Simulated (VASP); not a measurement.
# PtSe2 in VASP: single point with PBEsol+D4

Aim: the single point of PtSe2 with PBEsol+D4.

All numbers are computed with VASP 6.6.1; they aren't measurements. Logs are shortened: lines on timing, memory, paths and dates and some standing lists are left out, and cuts for length are marked.

## Step 1: The cell of the first run

The cell holds a sheet with vacuum, 3 atoms: a = 3.677 Å, b = 3.677 Å, c = 29.040 Å, α = 90.00°, β = 90.00°, γ = 120.00°.

## Step 2: Single point, PBEsol+D4

Contents of INCAR:

```
  PREC = Accurate
  ENCUT = 400
  EDIFF = 1E-6
  ISMEAR = 0
  SIGMA = 0.03
  LREAL = F
  LASPH = T
  NELM = 120
  ALGO = Normal
  ISIF = 2
  LWAVE = F
  LCHARG = T
  LDIPOL = T
  IDIPOL = 3
  DIPOL = 0.5 0.5 0.286
  GGA = PS
  IVDW = 13
  LELF = T
  LVHAR = T
  LVACPOTAV = T
  NBANDS = 18
  GGA_COMPAT = F
  NELMDL = -8
```

Contents of KPOINTS:

```
regular mesh
0
Gamma
  12 12 1
```

Contents of POSCAR:

```
PtSe2
1.0
    3.6771055952      0.0000000000      0.0000000000
   -1.8385527976      3.1844668578      0.0000000000
    0.0000000000      0.0000000000     29.0400000030
Se Pt
2 1
Direct
    0.3333333333      0.6666666667      0.2411794726
    0.6666666667      0.3333333333      0.3311345769
    0.0000000000      0.0000000000      0.2861570248
```

Potentials or basis: VASP PAW PBE potentials, release 64 (Se, Pt).

On the command line:

```console
> cat potpaw_PBE.64/Se/POTCAR potpaw_PBE.64/Pt/POTCAR > POTCAR
> mpirun -np 1 vasp_std > vasp.out
```

OUTCAR:

```text
PREC = Accurate
   ENCUT = 400
   EDIFF = 1E-6
   ISMEAR = 0
   LREAL = F
   LASPH = T
   NELM = 120
   ISIF = 2
   GGA = PS
   IVDW = 13
   NELMDL = -8

 ion  position               nearest neighbor table
   1  0.333  0.667  0.241-   3 2.49   3 2.49   3 2.49
   2  0.667  0.333  0.331-   3 2.49   3 2.49   3 2.49
   3  0.000  0.000  0.286-   2 2.49   2 2.49   2 2.49   1 2.49   1 2.49   1 2.49

  LATTYP: Found a hexagonal cell.
 ALAT       =     3.6771055952
 C/A-ratio  =     7.8975159269

  Lattice vectors:

 A1 = (   3.6771055952,   0.0000000000,   0.0000000000)
 A2 = (  -1.8385527976,   3.1844668578,   0.0000000000)
 A3 = (   0.0000000000,   0.0000000000,  29.0400000030)

Analysis of symmetry for initial positions (statically):
=====================================================================
 Subroutine PRICEL returns:
 Original cell was already a primitive cell.

 Routine SETGRP: Setting up the symmetry group for a
 hexagonal supercell.

 Subroutine GETGRP returns: Found 12 space group operations
 (whereof  6 operations were pure point group operations)
 out of a pool of 24 trial point group operations.

The static configuration has the point symmetry C_3v.
 The point group associated with its full space group is D_3d.

Analysis of symmetry for dynamics (positions and initial velocities):
=====================================================================
 Subroutine PRICEL returns:
 Original cell was already a primitive cell.

 Routine SETGRP: Setting up the symmetry group for a
 hexagonal supercell.

 Subroutine GETGRP returns: Found 12 space group operations
 (whereof  6 operations were pure point group operations)
 out of a pool of 24 trial point group operations.

The dynamic configuration has the point symmetry C_3v.
 The point group associated with its full space group is D_3d.

 Subroutine INISYM returns: Found 12 space group operations
 (whereof  6 operations are pure point group operations),
 and found     1 'primitive' translations

----------------------------------------------------------------------------------------

                                     Primitive cell

  volume of cell :     340.0474

  direct lattice vectors                    reciprocal lattice vectors
     3.677105595  0.000000000  0.000000000     0.271953028  0.157012154  0.000000000
    -1.838552798  3.184466858  0.000000000     0.000000000  0.314024308  0.000000000
     0.000000000  0.000000000 29.040000003     0.000000000  0.000000000  0.034435262
[... 85 lines left out ...]
   NFREE  =      0    steps in history (QN), initial steepest desc. (CG)
   ISIF   =      2    stress and relaxation
   ISYM   =      2    0-nonsym 1-usesym 2-fastsym
   POTIM  = 0.5000    time-step for ionic-motion
   TEBEG  =    0.0;   TEEND  =   0.0 temperature during run
   PSTRESS=    0.0 pullay stress
   NELECT =      22.0000    total number of electrons
   NUPDOWN=      -1.0000    fix difference up-down
   EMIN   =  10.00;   EMAX   =-10.00  energy-range for DOS
   EFERMI =   0.00;   METHOD = LEGACY
   ISMEAR =     0;   SIGMA  =   0.03  broadening in eV -4-tet -1-fermi 0-gaus
   EFERMI_NEDOS =   21; number of points for ismear=-14 and -15
   IALGO  =     38    algorithm
   IMIX   =      4    mixing-type and parameters
     AMIX     =   0.40;   BMIX     =  1.00
     AMIX_MAG =   1.60;   BMIX_MAG =  1.00
  volume/ion in A,a.u.               =     113.35       764.92
  Fermi-wavevector in a.u.,A,eV,Ry     =   0.657208  1.241942  5.876653  0.431922
  Thomas-Fermi vector in A             =   1.728642
   LORBIT       =      0    0 simple, 1 ext, 2 COOP (PROOUT), +10 PAW based schemes
   GGA     = PS    functional components
   LHFCALC =     F    Hartree Fock is set to
   AEXX    =    0.0000 exact exchange contribution
   IVDW    =    13    specifies the selected vdW correction
   LEPSILON=     F    determine dielectric tensor
   LRPA    =     F    only Hartree local field effects (RPA)
 non-spin polarized calculation
 Gauss-broadening in eV      SIGMA  =   0.03
  energy-cutoff  :      400.00
  volume of cell :      340.05
 maximum number of plane-waves:      6258
 NGX is ok and might be reduce to    24

 dipolmoment           0.000000      0.000000     -0.000007 electrons x Angstroem

 number of electron      22.0000000 magnetization

 dipolmoment           0.000000      0.000000      0.000009 electrons x Angstroem

 Free energy of the ion-electron system (eV)
  ---------------------------------------------------
  ext. energy  EPLUGINS =         0.00000000
  ---------------------------------------------------
  free energy    TOTEN  =       -15.77768081 eV

  energy without entropy =      -15.77768081  energy(sigma->0) =      -15.77768081

 E-fermi :  -3.5108     XC(G=0):  -2.3747

 val. band max:       -3.7053042128   @ k =   0.0833   0.0000   0.0000
 cond. band min:      -2.3155892846   @ k =   0.2500   0.0000   0.0000
 fundamental gap:      1.3897149281
 Fermi energy:        -3.5107818953

 k-point     1 :       0.0000    0.0000    0.0000
  band No.  band energies     occupation
      1     -17.9884      2.00000
      2     -16.0688      2.00000
      3      -9.0393      2.00000
      4      -9.0352      2.00000
      5      -9.0352      2.00000
      6      -6.7212      2.00000
[... 376 lines left out ...]
      5      -8.8492      2.00000
      6      -7.2998      2.00000
[... 10 lines left out ...]
     17       5.1424      0.00000
     18       5.3798      0.00000

------------------------ aborting loop because EDIFF is reached ----------------------------------------

  DFT-D4 for vdW energy calculation

  Edisp (eV):   -0.49898

  FORCE on cell =-STRESS in cart. coord.  units (eV):
  Direction    XX          YY          ZZ          XY          YZ          ZX
  --------------------------------------------------------------------------------------
  -------------------------------------------------------------------------------------
  Total       0.01793     0.01793     0.00469     0.00000     0.00000     0.00000
  in kB       0.08448     0.08448     0.02211     0.00000     0.00000     0.00000
  external pressure =        0.06 kB  Pullay stress =        0.00 kB

 VOLUME and BASIS-vectors are now :
 -----------------------------------------------------------------------------
  energy-cutoff  :      400.00
  volume of cell :      340.05
      direct lattice vectors                 reciprocal lattice vectors
     3.677105595  0.000000000  0.000000000     0.271953028  0.157012154  0.000000000
    -1.838552798  3.184466858  0.000000000     0.000000000  0.314024308  0.000000000
     0.000000000  0.000000000 29.040000003     0.000000000  0.000000000  0.034435262

 POSITION                                       TOTAL-FORCE (eV/Angst)
 -----------------------------------------------------------------------------------
     -0.00000      2.12298      7.00385        -0.000000      0.000000     -0.010534
      1.83855      1.06149      9.61615        -0.000000     -0.000000      0.010534
      0.00000      0.00000      8.31000         0.000000     -0.000000      0.000000
 -----------------------------------------------------------------------------------
    total drift:                                0.000000     -0.000000      0.000065

  FREE ENERGIE OF THE ION-ELECTRON SYSTEM (eV)
  ---------------------------------------------------
  free  energy   TOTEN  =       -16.2766563005 eV

  energy  without entropy=      -16.2766563005  energy(sigma->0) =      -16.27665630

 vacuum level on the upper side and lower side of the slab         1.977         1.977
```

Run time: 3.5 min. Hardware: 1 thread of Intel Xeon 8481C, shared host; peak memory 0.34 GiB.

What came out:

| Quantity | Value |
| --- | --- |
| Free energy | -16.2767 eV |
| Largest force | 0.011 eV/Å |
| Band gap on the k mesh | 1.39 eV (least direct gap 1.68 eV) |
| Dispersion energy per atom | -0.166 eV |

Forces in eV/Å, atoms in the order of the input:
```
Se   0.000  0.000 -0.011
Se   0.000  0.000  0.011
Pt   0.000  0.000  0.000
```

Caveat: the PAW data sets were made with another functional, which shifts forces and pressure a little; spin-orbit coupling is left out, which moves the levels of the heavy elements.
